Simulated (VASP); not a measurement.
Runs of VASP 6.6.1 on Al2O3. The structure is that of space group R3m (No. 160), or close to it. The cells are those of the table. 

```csv
cell,gap on the mesh (eV),pressure (GPa),largest force (eV/Å)
"a = 6.071 Å, angles 28.9°, 5 atoms",(b),-8.7,0.06
"a = 5.814 Å, angles 28.9°, 5 atoms",5.18,26.3,0.32
"a = 6.021 Å, angles 28.9°, 5 atoms",4.22,-3.4,0.02
"a = 6.216 Å, angles 28.9°, 5 atoms",3.40,(a),0.21
"a = 5.919 Å, angles 28.9°, 5 atoms",4.68,9.6,0.15
"a = 5.867 Å, angles 28.9°, 5 atoms",4.93,17.4,0.23
"a = 6.168 Å, angles 28.9°, 5 atoms",3.59,-17.5,0.16
"a = 6.120 Å, angles 28.9°, 5 atoms",3.80,-13.4,0.11
```

Alike in all rows: task single point; level LDA; potentials or basis VASP PAW LDA potentials, release 64 (Al, O); no spin polarisation; k mesh 7 × 7 × 7; cutoff (eV) 600; smearing gaussian 0.01 eV.

Task: Fill in the values left out.

Result: (a) -21.2; (b) 4.00.

Caveats: an odd mesh through Γ misses points on the zone boundary, where band edges can lie; the cell stands under tension (at least some runs); the cell stands under pressure (at least some runs).

Timing: 8 timed runs behind this (LDA single point; inputs of 5 atoms) took 3.4 to 4.7 min of wall time each (median 4 min), on one MPI rank of Intel Xeon 8259CL. Launch command: `mpirun -np 1 vasp_std > vasp.out`. The hosts were shared with other jobs, which can slow a run.
